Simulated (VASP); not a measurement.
# InSb (zincblende type) (F-43m) in VASP: further runs

Runs on InSb (zincblende type). Level: PBE. Tasks: single point, relaxation of cell and atoms.

Everything below comes from runs of VASP 6.6.1. Logs are shortened: lines on timing, memory, paths and dates and some standing lists are left out, and cuts for length are marked.

## 1. The cell of the first run

Symmetry: F-43m, No. 216, cubic system. The conventional cell has a = 6.255 Å, b = 6.255 Å, c = 6.255 Å, α = 90.00°, β = 90.00°, γ = 90.00°. In (site symmetry -43m) has 4 Sb at 2.71 Å within 3.6 Å. Sb (site symmetry -43m) has 4 In at 2.71 Å within 3.6 Å.

## 2. Single point, PBE

File INCAR:

```
ALGO = Normal ; EDIFF = 1E-6
ENCUT = 520 ; GGA = PE
ISIF = 2 ; ISMEAR = -1
LASPH = True ; LCHARG = False
LREAL = False ; LWAVE = False
NBANDS = 16 ; NELM = 100
PREC = Accurate ; SIGMA = 0.1
```

File KPOINTS:

```
k-points
0
Gamma
  11 11 11
```

File POSCAR:

```
InSb
1.0
    0.0000000000      3.1275664451      3.1275664451
    3.1275664451      0.0000000000      3.1275664451
    3.1275664451      3.1275664451      0.0000000000
In Sb
1 1
Direct
    0.0000000000      0.0000000000      0.0000000000
    0.2500000000      0.2500000000      0.2500000000
```

Potentials or basis: VASP PAW PBE potentials, release 64 (In_d, Sb).

Started as:

```sh
cat potpaw_PBE.64/In_d/POTCAR potpaw_PBE.64/Sb/POTCAR > POTCAR
mpirun -np 1 vasp_std > vasp.out
```

OUTCAR:

```text
EDIFF = 1E-6
   ENCUT = 520
   GGA = PE
   ISIF = 2
   ISMEAR = -1
   LASPH = True
   LREAL = False
   NELM = 100
   PREC = Accurate

 ion  position               nearest neighbor table
   1  0.000  0.000  0.000-   2 2.71   2 2.71   2 2.71   2 2.71
   2  0.250  0.250  0.250-   1 2.71   1 2.71   1 2.71   1 2.71

  LATTYP: Found a face centered cubic cell.
 ALAT       =     6.2551328902

  Lattice vectors:

 A1 = (   0.0000000000,   3.1275664451,   3.1275664451)
 A2 = (   3.1275664451,   0.0000000000,   3.1275664451)
 A3 = (   3.1275664451,   3.1275664451,   0.0000000000)

Analysis of symmetry for initial positions (statically):
=====================================================================
 Subroutine PRICEL returns:
 Original cell was already a primitive cell.

 Routine SETGRP: Setting up the symmetry group for a
 face centered cubic supercell.

 Subroutine GETGRP returns: Found 24 space group operations
 (whereof 24 operations were pure point group operations)
 out of a pool of 48 trial point group operations.

The static configuration has the point symmetry T_d .

Analysis of symmetry for dynamics (positions and initial velocities):
=====================================================================
 Subroutine PRICEL returns:
 Original cell was already a primitive cell.

 Routine SETGRP: Setting up the symmetry group for a
 face centered cubic supercell.

 Subroutine GETGRP returns: Found 24 space group operations
 (whereof 24 operations were pure point group operations)
 out of a pool of 48 trial point group operations.

The dynamic configuration has the point symmetry T_d .

 Subroutine INISYM returns: Found 24 space group operations
 (whereof 24 operations are pure point group operations),
 and found     1 'primitive' translations

----------------------------------------------------------------------------------------

                                     Primitive cell

  volume of cell :      61.1857

  direct lattice vectors                    reciprocal lattice vectors
     0.000000000  3.127566445  3.127566445    -0.159868706  0.159868706  0.159868706
     3.127566445  0.000000000  3.127566445     0.159868706 -0.159868706  0.159868706
     3.127566445  3.127566445  0.000000000     0.159868706  0.159868706 -0.159868706

[... 73 lines left out ...]
 SYSTEM =  unknown system
   PREC   = accura    normal or accurate (medium, high low for compatibility)
   ISTART =      0    job   : 0-new  1-cont  2-samecut
   ICHARG =      2    charge: 1-file 2-atom 10-const
   ISPIN  =      1    spin polarized calculation?
   LNONCOLLINEAR =      F non collinear calculations
   LSORBIT =      F    spin-orbit coupling
   LASPH  =      T    aspherical Exc in radial PAW
   ENCUT  =  520.0 eV  38.22 Ry    6.18 a.u.   8.22  8.22  8.22*2*pi/ulx,y,z
   NELM   =    100;   NELMIN=  2; NELMDL= -5     # of ELM steps
   EDIFF  = 0.1E-05   stopping-criterion for ELM
   LREAL  =      F    real-space projection
   EDIFFG = 0.1E-04   stopping-criterion for IOM
   NSW    =      0    number of steps for IOM
   IBRION =     -1    ionic relax: 0-MD 1-quasi-New 2-CG
   NFREE  =      0    steps in history (QN), initial steepest desc. (CG)
   ISIF   =      2    stress and relaxation
   ISYM   =      2    0-nonsym 1-usesym 2-fastsym
   POTIM  = 0.5000    time-step for ionic-motion
   TEBEG  =    0.0;   TEEND  =   0.0 temperature during run
   PSTRESS=    0.0 pullay stress
   NELECT =      18.0000    total number of electrons
   NUPDOWN=      -1.0000    fix difference up-down
   EMIN   =  10.00;   EMAX   =-10.00  energy-range for DOS
   EFERMI =   0.00;   METHOD = LEGACY
   ISMEAR =    -1;   SIGMA  =   0.10  broadening in eV -4-tet -1-fermi 0-gaus
   EFERMI_NEDOS =   21; number of points for ismear=-14 and -15
   IALGO  =     38    algorithm
   IMIX   =      4    mixing-type and parameters
     AMIX     =   0.40;   BMIX     =  1.00
     AMIX_MAG =   1.60;   BMIX_MAG =  1.00
  volume/ion in A,a.u.               =      30.59       206.45
  Fermi-wavevector in a.u.,A,eV,Ry     =   1.088803  2.057538 16.129584  1.185491
  Thomas-Fermi vector in A             =   2.224992
   LORBIT       =      0    0 simple, 1 ext, 2 COOP (PROOUT), +10 PAW based schemes
   GGA     = PE    functional components
   LHFCALC =     F    Hartree Fock is set to
   AEXX    =    0.0000 exact exchange contribution
   IVDW    =     0    specifies the selected vdW correction
   LEPSILON=     F    determine dielectric tensor
   LRPA    =     F    only Hartree local field effects (RPA)
 non-spin polarized calculation
  energy-cutoff  :      520.00
  volume of cell :       61.19
 maximum number of plane-waves:      1670
 NGX is ok and might be reduce to    36

 number of electron      18.0000000 magnetization

 Free energy of the ion-electron system (eV)
  ---------------------------------------------------
  ext. energy  EPLUGINS =         0.00000000
  ---------------------------------------------------
  free energy    TOTEN  =        -6.64246575 eV

  energy without entropy =       -6.64188563  energy(sigma->0) =       -6.64217569

 E-fermi :   6.6178     XC(G=0):  -9.1468

 val. band max:        6.2993083941   @ k =   0.0000   0.0000   0.0000
 cond. band min:       6.7338782303   @ k =   0.0000   0.0000   0.0000
 fundamental gap:      0.4345698362
 Fermi energy:         6.6178177548

 k-point     1 :       0.0000    0.0000    0.0000
  band No.  band energies     occupation
      1      -8.5831      2.00000
      2      -8.5831      2.00000
      3      -8.5831      2.00000
      4      -8.4636      2.00000
      5      -8.4636      2.00000
      6      -5.1489      2.00000
[... 433 lines left out ...]
      3      -8.5584      2.00000
      4      -8.4681      2.00000
      5      -8.4624      2.00000
      6      -4.2687      2.00000
[... 8 lines left out ...]
     15      14.6439      0.00000
     16      15.1418      0.00000

 [... further k-points ...]
[... 5 lines left out ...]
  --------------------------------------------------------------------------------------
  -------------------------------------------------------------------------------------
  Total        3.7960343      3.7960343      3.7960343     -0.0000000      0.0000000     -0.0000000
  in kB       99.4010753     99.4010753     99.4010753     -0.0000000      0.0000000     -0.0000000
  external PRESSURE =      99.4010753 kB  Pullay stress =       0.0000000 kB

 VOLUME and BASIS-vectors are now :
 -----------------------------------------------------------------------------
  energy-cutoff  :      520.00
  volume of cell :       61.19
      direct lattice vectors                 reciprocal lattice vectors
     0.000000000  3.127566445  3.127566445    -0.159868706  0.159868706  0.159868706
     3.127566445  0.000000000  3.127566445     0.159868706 -0.159868706  0.159868706
     3.127566445  3.127566445  0.000000000     0.159868706  0.159868706 -0.159868706

 POSITION                                       TOTAL-FORCE (eV/Angst)
 -----------------------------------------------------------------------------------
      0.00000      0.00000      0.00000        -0.000000     -0.000000     -0.000000
      1.56378      1.56378      1.56378         0.000000      0.000000      0.000000
 -----------------------------------------------------------------------------------
    total drift:                                0.000000      0.000000      0.000000

  FREE ENERGIE OF THE ION-ELECTRON SYSTEM (eV)
  ---------------------------------------------------
  free  energy   TOTEN  =        -6.6424657524 eV

  energy  without entropy=       -6.6418856283  energy(sigma->0) =       -6.64217569
```

stdout:

```text
POSCAR found type information on POSCAR InSb
 POSCAR found :  2 types and       2 ions
 scaLAPACK will be used
 LDA part: xc-table for (Slater+PW92), standard interpolation
 POSCAR, INCAR and KPOINTS ok, starting setup
 FFT: planning ... GRIDC
 FFT: planning ... GRID_SOFT
 FFT: planning ... GRID
 WAVECAR not read
 entering main loop
```

It took 20 s on 1 thread of Intel Xeon 6975P-C (Granite Rapids), shared host; peak memory 0.23 GiB.

What came out:

```yaml
Free_energy: -6.6425 eV
Pressure: 9.9 GPa
Band_gap_on_the_k_mesh: 0.43 eV
```

Caveat: the cell stands under pressure; semilocal functionals underestimate gaps, and a narrow one can read as zero; spin-orbit coupling is left out, which moves the levels of the heavy elements; an odd mesh through Γ misses points on the zone boundary, where band edges can lie.

## 3. Relaxation of cell and atoms, PBE, target pressure 10 GPa, at which the enthalpy is minimised

File INCAR:

```
SYSTEM = InSb
PREC = Accurate
ENCUT = 600
EDIFF = 1E-6
ISMEAR = -1
SIGMA = 0.1
LREAL = .FALSE.
LASPH = .TRUE.
NELM = 60
ALGO = Normal
ISIF = 3
LWAVE = .FALSE.
LCHARG = .FALSE.
GGA = PE
IBRION = 2
NSW = 32
EDIFFG = -0.005
PSTRESS = 100.0
```

File KPOINTS:

```
Automatic mesh
0
G
  11 11 11
  0 0 0
```

POSCAR is that of step 2.

Potentials or basis: VASP PAW PBE potentials, release 64 (In_d, Sb).

Started as:

```sh
cat potpaw_PBE.64/In_d/POTCAR potpaw_PBE.64/Sb/POTCAR > POTCAR
mpirun -np 1 vasp_std > vasp.out
```

Wall time 30 s (1 thread of Intel Xeon 6975P-C (Granite Rapids), shared host); peak memory 0.24 GiB.

Results (log left out):

```yaml
Free_energy: -6.6409 eV
Relaxed_volume: 30.58 Å³/atom
Relaxed_cell: a = 4.422 Å, b = 4.422 Å, c = 4.422 Å, α = 60.00°, β = 60.00°, γ = 60.00°
Space_group_after_relaxing_to_0.1_Å: F-43m (No. 216)
Energy_change_on_relaxing_the_run_minimises_the_enthalpy: +0.8 meV/atom
Ionic_steps: 3
Pressure_after_relaxing: 10.0 GPa
Band_gap_on_the_k_mesh: 0.44 eV
```

Step by step:
| step | energy change (eV) | largest force (eV/Å) | pressure (GPa) | volume (Å³) |
| --- | --- | --- | --- | --- |
| 1 | 0.0000 | 0.0000 | 9.96 | 61.19 |
| 2 | 0.0039 | 0.0000 | 10.05 | 61.12 |
| 3 | 0.0016 | 0.0000 | 10.00 | 61.16 |

Final structure:
```
In Sb
1.0
     0.00000    3.12713    3.12713
     3.12713    0.00000    3.12713
     3.12713    3.12713    0.00000
In Sb
1 1
Direct
  0.00000 0.00000 0.00000
  0.25000 0.25000 0.25000
```

Levels at points of the mesh, in eV from the valence-band top:
```csv
k point,band 7,band 8,band 9,band 10,band 11,band 12
"(0.00, 0.00, 0.00)",0.00,0.00,0.00,0.44,2.93,2.93
```

Caveat: the cell is relaxed towards a set pressure, so the run minimises the enthalpy, not the energy; semilocal functionals underestimate gaps, and a narrow one can read as zero; spin-orbit coupling is left out, which moves the levels of the heavy elements; an odd mesh through Γ misses points on the zone boundary, where band edges can lie.
